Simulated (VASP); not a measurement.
# SiS2 (I-42d) in VASP: single point with PBE

Aim: the single point of SiS2 with PBE.

Program: VASP 6.6.1. These are calculated values, not measurements. Logs are shortened: lines on timing, memory, paths and dates and some standing lists are left out, and cuts for length are marked.

## (1) The cell of the first run

Symmetry: I-42d, No. 122, tetragonal system. The conventional cell has a = 5.601 Å, b = 5.601 Å, c = 8.847 Å, α = 90.00°, β = 90.00°, γ = 90.00°. Within 2.8 Å of Si (site symmetry -4) lie 4 S at 2.15 Å. S (site symmetry 2) has 2 Si at 2.15 Å within 2.8 Å.

## (2) Single point, PBE

The input, INCAR:

```
SYSTEM = SiS2
PREC = Accurate
ENCUT = 500
EDIFF = 1E-6
ISMEAR = 0
SIGMA = 0.1
LREAL = .FALSE.
LASPH = .TRUE.
NELM = 120
ALGO = Normal
ISIF = 2
LWAVE = .FALSE.
LCHARG = .TRUE.
GGA = PE
LELF = .TRUE.
LVHAR = .TRUE.
NBANDS = 25
GGA_COMPAT = .FALSE.
```

The input, KPOINTS:

```
regular mesh
0
G
  4 4 4
  0 0 0
```

The input, POSCAR:

```
SiS2
1.0
   -2.8004845204      2.8004845204      4.4235541255
    2.8004845204     -2.8004845204      4.4235541255
    2.8004845204      2.8004845204     -4.4235541255
Si S
2 4
Direct
    0.0000000000      0.0000000000      0.0000000000
    0.7500000000      0.2500000000      0.5000000000
    0.3750000000      0.3401255137      0.4651255137
    0.6598744863      0.1250000000      0.0348744863
    0.8750000000      0.9098744863      0.5348744863
    0.0901255137      0.6250000000      0.9651255137
```

Potentials or basis: VASP PAW PBE potentials, release 64 (Si, S).

Started as:

```console
> cat potpaw_PBE.64/Si/POTCAR potpaw_PBE.64/S/POTCAR > POTCAR
> mpirun -np 1 vasp_std > vasp.out
```

OUTCAR:

```text
SYSTEM = SiS2
   PREC = Accurate
   ENCUT = 500
   EDIFF = 1E-6
   ISMEAR = 0
   LREAL = .FALSE.
   LASPH = .TRUE.
   NELM = 120
   ISIF = 2
   GGA = PE

 ion  position               nearest neighbor table
   1  0.000  0.000  0.000-   3 2.15   4 2.15   5 2.15   6 2.15
   2  0.750  0.250  0.500-   6 2.15   4 2.15   5 2.15   3 2.15
   3  0.375  0.340  0.465-   1 2.15   2 2.15
   4  0.660  0.125  0.035-   1 2.15   2 2.15
   5  0.875  0.910  0.535-   1 2.15   2 2.15
   6  0.090  0.625  0.965-   2 2.15   1 2.15

  LATTYP: Found a body centered tetragonal cell.
 ALAT       =     5.6009690408
 C/A-ratio  =     1.5795674260

  Lattice vectors:

 A1 = (  -2.8004845204,   2.8004845204,   4.4235541255)
 A2 = (   2.8004845204,  -2.8004845204,   4.4235541255)
 A3 = (   2.8004845204,   2.8004845204,  -4.4235541255)

Analysis of symmetry for initial positions (statically):
=====================================================================
 Subroutine PRICEL returns:
 Original cell was already a primitive cell.

 Routine SETGRP: Setting up the symmetry group for a
 body centered tetragonal supercell.

 Subroutine GETGRP returns: Found  8 space group operations
 (whereof  4 operations were pure point group operations)
 out of a pool of 16 trial point group operations.

The static configuration has the point symmetry S_4 .
 The point group associated with its full space group is D_2d.

Analysis of symmetry for dynamics (positions and initial velocities):
=====================================================================
 Subroutine PRICEL returns:
 Original cell was already a primitive cell.

 Routine SETGRP: Setting up the symmetry group for a
 body centered tetragonal supercell.

 Subroutine GETGRP returns: Found  8 space group operations
 (whereof  4 operations were pure point group operations)
 out of a pool of 16 trial point group operations.

The dynamic configuration has the point symmetry S_4 .
 The point group associated with its full space group is D_2d.

 Subroutine INISYM returns: Found  8 space group operations
 (whereof  4 operations are pure point group operations),
 and found     1 'primitive' translations

----------------------------------------------------------------------------------------

                                     Primitive cell

[... 86 lines left out ...]
   EDIFF  = 0.1E-05   stopping-criterion for ELM
   LREAL  =      F    real-space projection
   EDIFFG = 0.1E-04   stopping-criterion for IOM
   NSW    =      0    number of steps for IOM
   IBRION =     -1    ionic relax: 0-MD 1-quasi-New 2-CG
   NFREE  =      0    steps in history (QN), initial steepest desc. (CG)
   ISIF   =      2    stress and relaxation
   ISYM   =      2    0-nonsym 1-usesym 2-fastsym
   POTIM  = 0.5000    time-step for ionic-motion
   TEBEG  =    0.0;   TEEND  =   0.0 temperature during run
   PSTRESS=    0.0 pullay stress
   NELECT =      32.0000    total number of electrons
   NUPDOWN=      -1.0000    fix difference up-down
   EMIN   =  10.00;   EMAX   =-10.00  energy-range for DOS
   EFERMI =   0.00;   METHOD = LEGACY
   ISMEAR =     0;   SIGMA  =   0.10  broadening in eV -4-tet -1-fermi 0-gaus
   EFERMI_NEDOS =   21; number of points for ismear=-14 and -15
   IALGO  =     38    algorithm
   IMIX   =      4    mixing-type and parameters
     AMIX     =   0.40;   BMIX     =  1.00
     AMIX_MAG =   1.60;   BMIX_MAG =  1.00
  volume/ion in A,a.u.               =      23.13       156.08
  Fermi-wavevector in a.u.,A,eV,Ry     =   1.003904  1.897104 13.712272  1.007824
  Thomas-Fermi vector in A             =   2.136486
   LORBIT       =      0    0 simple, 1 ext, 2 COOP (PROOUT), +10 PAW based schemes
   GGA     = PE    functional components
   LHFCALC =     F    Hartree Fock is set to
   AEXX    =    0.0000 exact exchange contribution
   IVDW    =     0    specifies the selected vdW correction
   LEPSILON=     F    determine dielectric tensor
   LRPA    =     F    only Hartree local field effects (RPA)
 non-spin polarized calculation
 Gauss-broadening in eV      SIGMA  =   0.10
  energy-cutoff  :      500.00
  volume of cell :      138.77
 maximum number of plane-waves:      3548
 NGX is ok and might be reduce to    48
   NGX = 21   NGY = 21   NGZ = 21

 number of electron      32.0000000 magnetization

 Free energy of the ion-electron system (eV)
  ---------------------------------------------------
  ext. energy  EPLUGINS =         0.00000000
  ---------------------------------------------------
  free energy    TOTEN  =       -31.13403090 eV

  energy without entropy =      -31.13403090  energy(sigma->0) =      -31.13403090

 E-fermi :   2.7442     XC(G=0):  -8.6402

 val. band max:        2.2381235386   @ k =  -0.2500   0.5000   0.2500
 cond. band min:       5.6382076075   @ k =   0.0000   0.0000   0.0000
 fundamental gap:      3.4000840689
 Fermi energy:         2.7441831745

 k-point     1 :       0.0000    0.0000    0.0000
  band No.  band energies     occupation
      1     -11.6395      2.00000
      2      -9.3894      2.00000
      3      -9.3894      2.00000
      4      -8.9564      2.00000
      5      -5.9685      2.00000
      6      -2.3661      2.00000
[... 353 lines left out ...]
     24       9.6952      0.00000
     25      10.2174      0.00000

------------------------ aborting loop because EDIFF is reached ----------------------------------------

  FORCE on cell =-STRESS in cart. coord.  units (eV):
  Direction    XX          YY          ZZ          XY          YZ          ZX
  --------------------------------------------------------------------------------------
  -------------------------------------------------------------------------------------
  Total        0.0189702      0.0189702     -0.3166116      0.0000000     -0.0000000      0.0000000
  in kB        0.2190204      0.2190204     -3.6554407      0.0000000     -0.0000000      0.0000000
  external PRESSURE =      -1.0724667 kB  Pullay stress =       0.0000000 kB

 VOLUME and BASIS-vectors are now :
 -----------------------------------------------------------------------------
  energy-cutoff  :      500.00
  volume of cell :      138.77
      direct lattice vectors                 reciprocal lattice vectors
    -2.800484520  2.800484520  4.423554125     0.000000000  0.178540533  0.113031283
     2.800484520 -2.800484520  4.423554125     0.178540533  0.000000000  0.113031283
     2.800484520  2.800484520 -4.423554125     0.178540533  0.178540533  0.000000000

 POSITION                                       TOTAL-FORCE (eV/Angst)
 -----------------------------------------------------------------------------------
      0.00000      0.00000      0.00000         0.000000     -0.000000     -0.000000
     -0.00000      2.80048      2.21178         0.000000     -0.000000      0.000000
      1.20491      1.40024      1.10589         0.005911     -0.000000      0.000000
     -1.40024      1.59557      3.31767         0.000000     -0.005911      0.000000
      1.59557      1.40024      5.52944        -0.005911     -0.000000      0.000000
      4.20073      1.20491     -1.10589        -0.000000      0.005911      0.000000
 -----------------------------------------------------------------------------------
    total drift:                                0.000000      0.000000      0.000000

  FREE ENERGIE OF THE ION-ELECTRON SYSTEM (eV)
  ---------------------------------------------------
  free  energy   TOTEN  =       -31.1340308981 eV

  energy  without entropy=      -31.1340308981  energy(sigma->0) =      -31.13403090
```

OSZICAR:

```text
N       E                     dE             d eps       ncg     rms          rms(c)
DAV:   1     0.146116280156E+03    0.14612E+03   -0.12708E+04   650   0.103E+03
DAV:   2    -0.197689196797E+02   -0.16589E+03   -0.15549E+03   864   0.185E+02
DAV:   3    -0.316352747798E+02   -0.11866E+02   -0.11761E+02   875   0.526E+01
DAV:   4    -0.318504561025E+02   -0.21518E+00   -0.21497E+00   812   0.860E+00
DAV:   5    -0.318562761273E+02   -0.58200E-02   -0.58183E-02   866   0.140E+00    0.165E+01
DAV:   6    -0.312058042576E+02    0.65047E+00   -0.10036E+00   723   0.421E+00    0.108E+01
DAV:   7    -0.311390859035E+02    0.66718E-01   -0.49799E-01   759   0.301E+00    0.269E+00
DAV:   8    -0.311335844515E+02    0.55015E-02   -0.53420E-02   787   0.110E+00    0.728E-01
DAV:   9    -0.311339272588E+02   -0.34281E-03   -0.40880E-03   851   0.360E-01    0.270E-01
DAV:  10    -0.311339519643E+02   -0.24706E-04   -0.82489E-04   786   0.136E-01    0.130E-01
DAV:  11    -0.311340137077E+02   -0.61743E-04   -0.10160E-04   812   0.610E-02    0.273E-02
DAV:  12    -0.311340295105E+02   -0.15803E-04   -0.21257E-05   827   0.258E-02    0.257E-02
DAV:  13    -0.311340307818E+02   -0.12713E-05   -0.23484E-06   682   0.817E-03    0.741E-03
DAV:  14    -0.311340308981E+02   -0.11627E-06   -0.36625E-07   487   0.388E-03
   1 F= -.31134031E+02 E0= -.31134031E+02  d E =-.544333E-13
```

Wall time 58 s (1 thread of Intel Xeon Platinum 8259CL at 2.50GHz (Skylake/Cascade Lake), shared host); peak memory 0.31 GiB.

What came out:

- Free energy: -31.1340 eV
- Pressure: -0.1 GPa
- Largest force: 0.006 eV/Å
- Band gap on the k mesh: 3.40 eV (least direct gap 3.46 eV)

Forces on the atoms (eV/Å):
```
Si   0.000  0.000  0.000
Si   0.000  0.000  0.000
S    0.006  0.000  0.000
S    0.000 -0.006  0.000
S   -0.006  0.000  0.000
S    0.000  0.006  0.000
```

Levels at points of the mesh, in eV from the valence-band top:
```csv
k point,band 14,band 15,band 16,band 17,band 18,band 19
"(0.00, 0.00, 0.00)",-0.37,-0.37,-0.06,3.40,4.13,4.61
"(0.50, 0.00, 0.00)",-0.77,-0.16,-0.12,3.83,4.41,4.65
"(0.50, 0.50, 0.00)",-0.59,-0.10,-0.10,3.83,3.83,4.93
"(0.50, 0.50, 0.50)",-1.68,-0.03,-0.03,3.61,3.61,3.81
```

A k mesh can miss the band edges. Expect the measured gap to be larger: semilocal functionals such as PBE lack the derivative discontinuity.
